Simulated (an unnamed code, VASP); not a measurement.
**LiH in VASP and in the unnamed code**

```
Li H
1.0
     1.98957   -1.98957    0.00000
     1.98957    0.00000   -1.98957
     8.10263    8.10263    8.10263
Li H
6 6
Direct
  0.00000 0.00000 0.36832
  0.33333 0.33333 0.20462
  0.66667 0.66667 0.53202
  0.00000 0.00000 0.85941
  0.33333 0.33333 0.69572
  0.66667 0.66667 0.04092
  0.66667 0.66667 0.28647
  0.00000 0.00000 0.12277
  0.33333 0.33333 0.45017
  0.66667 0.66667 0.77756
  0.00000 0.00000 0.61387
  0.33333 0.33333 0.94126
```

Alike in both runs: task single point; functional PBEsol; k mesh 9 × 9 × 2; occupations gaussian, width 0.05 eV; no spin polarisation.

|  | VASP | unnamed code |
| --- | --- | --- |
| version | VASP 6.6.1 | unnamed code |
| potentials or method | VASP PAW PBE potentials, release 64 (Li_sv, H) | scalar-relativistic, plane waves, PAW |
| plane-wave cutoff (eV) | 520 | 420 |
| valence electrons in the cell | 24 | 24 |

```csv
,VASP,unnamed code,unnamed code less VASP
gap on the k mesh at the Fermi level (eV),2.94,2.94,-0.001
least direct gap on the mesh (eV),2.94,2.94,-0.001
rms of the force components (eV/Å),0.120,0.120,-0.0002
```

VASP's potentials were made for PBE, not for PBEsol. Atom by atom the forces differ by 0.000 eV/Å (rms over components).

Noted on VASP's run: the cutoff is under 1.25 times that of the potentials, so the pressure is a little rough.

How long it took:

- unnamed code: 1.5 s of wall time on 2 threads of an Intel Xeon at 2.6 GHz (Ice Lake), started by `dft run input.yaml --threads 2 --pin off --max-ram 5120MiB --backend cpu --events-out ev --progress --plain --runs-dir out`.

Each run was timed once on a host shared with other jobs, which can slow it. A time includes anything else that the run computed. The unnamed code was a development build.
